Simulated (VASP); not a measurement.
The system is Cr.

```
Cr
1.0
     0.00000    1.84000    1.84000
     1.84000    0.00000    1.84000
     1.84000    1.84000    0.00000
Cr
1
Direct
  0.00000 0.00000 0.00000
```

| Item | Value |
| --- | --- |
| Program | VASP 6.6.1 |
| Task | relaxation of cell and atoms |
| Functional | PBEsol |
| Potentials or basis | VASP PAW PBE potentials, release 64 (Cr_pv) |
| Cutoff | 600 eV |
| k mesh | 8 × 8 × 8 |
| Occupations | gaussian, width 0.1 eV |
| Spin | no spin polarisation |

At the start: pressure -18.0 GPa; volume 12.46 Å³/atom.

**Question.** Where does the relaxation end?

**Answer.** Over 4 steps the energy falls by 58.4 meV/atom and the volume is 11.50 Å³/atom (-7.7 %); space group Fm-3m (No. 225, to 0.05 Å).

Step by step:
```
step  energy change (eV)  largest force (eV/Å)  pressure (GPa)  volume (Å³)
   1              0.0000                0.0000          -18.00        12.46
   2              0.1101                0.0000           43.20        10.10
   3             -0.0583                0.0000           -0.63        11.52
   4             -0.0584                0.0000           -0.43        11.50
```

Final structure:
```xyz
1
Lattice="0.0000 1.7915 1.7915 1.7915 0.0000 1.7915 1.7915 1.7915 0.0000" Properties=species:S:1:pos:R:3 pbc="T T T"
Cr    0.0000    0.0000    0.0000
```

Caveat: the k points lie up to 0.38 Å⁻¹ apart in the final cell; the PAW data sets were made with another functional, which shifts forces and pressure a little; the run has no spin polarisation.

Run time: the PBEsol cell relaxation behind this took 12 s of wall time on one MPI rank of Intel Xeon Platinum 8559C (Emerald Rapids). Command: `mpirun -np 1 vasp_std > vasp.out`. The host was shared, so the time is rough.
